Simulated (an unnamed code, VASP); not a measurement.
# Si: VASP beside the unnamed code

```xyz
2
Lattice="2.6361 0.0000 0.0765 0.0000 2.4772 0.0000 -0.1363 0.0000 4.6228" Properties=species:S:1:pos:R:3 pbc="T T T"
Si    1.9430    1.2386    1.2131
Si    0.5568    1.2386    3.4862
```

Change from the starting cell: the structure that the rattled cell fell into.

Alike in both runs: functional PBE; k mesh 20 × 22 × 12; occupations gaussian, width 0.1 eV; no spin polarisation.

The unnamed code relaxed the structure, and its values are those at the end. VASP's run is a single point on that final structure, the one shown.

|  | VASP | unnamed code |
| --- | --- | --- |
| version | VASP 6.6.1 | unnamed code |
| potentials or method | VASP PAW PBE potentials, release 64 (Si) | scalar-relativistic, plane waves, PAW |
| plane-wave cutoff (eV) | 520 | 420 |
| valence electrons in the cell | 8 | 8 |

|  | VASP | unnamed code | unnamed code less VASP |
| --- | --- | --- | --- |
| gap on the k mesh at the Fermi level (eV) | none | none | - |
| pressure (GPa) | -0.1 | 0.0 | +0.05 |

A gap of «none» marks a metal or a gap that the smearing closes.

Cost of the runs:

- unnamed code: 197 s of wall time on 1 thread of an Arm Neoverse V1, started by `dft run input.yaml --threads 1 --pin off --max-ram 2560MiB --backend cpu --events-out ev --progress --plain --runs-dir out`.

Each run was timed once on a shared host, so it is rough. The unnamed code's time covers its whole relaxation, of 7 steps. The unnamed code was a development build.
